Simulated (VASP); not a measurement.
Runs of VASP 6.6.1 on Be2C. The structure is that of space group Fm-3m (No. 225), or close to it. The cells are those of the table. 

```tsv
level	cell	k mesh	cutoff (eV)	smearing	grid for exact exchange (PRECFOCK)	share of exact exchange	screening parameter	gap on the mesh (eV)	pressure (GPa)
PBE	a = 3.045 Å, angles 60.0°, 3 atoms	10 × 10 × 10	600	fermi-dirac 0.02 eV	-	-	-	(c)	3.4
HSE06	a = 3.045 Å, angles 60.0°, 3 atoms	8 × 8 × 8	520	gaussian 0.01 eV	Normal	0.25	0.2079 1/Å	1.91	0.2
PBE	a = 3.084, b = 3.084, c = 3.114 Å, angles 59.7, 59.7, 60.6°, 3 atoms	10 × 10 × 10	600	fermi-dirac 0.02 eV	-	-	-	0.87	(a)
r2SCAN	a = 3.045 Å, angles 60.0°, 3 atoms	10 × 10 × 10	660	gaussian 0.01 eV	-	-	-	1.53	(b)
```

Alike in all rows: task single point; potentials or basis VASP PAW PBE potentials, release 64 (C, Be); no spin polarisation.

Task: Estimate the missing entries.

Result: (a) -5.9; (b) 2.9; (c) 1.16.

Caveats: the PAW data sets were made with another functional, which shifts forces and pressure a little (at least some runs); the cell stands under pressure (at least some runs); the cell stands under tension (at least some runs).

A k mesh can miss the band edges.

Time and hardware: 4 timed runs behind this (inputs of 3 atoms) took 3.8 s to 18 min of wall time each, on one MPI rank of Intel Xeon 6975P-C (Granite Rapids) or Intel Xeon Platinum 8559C (Emerald Rapids). The hosts were shared, so the times are rough.
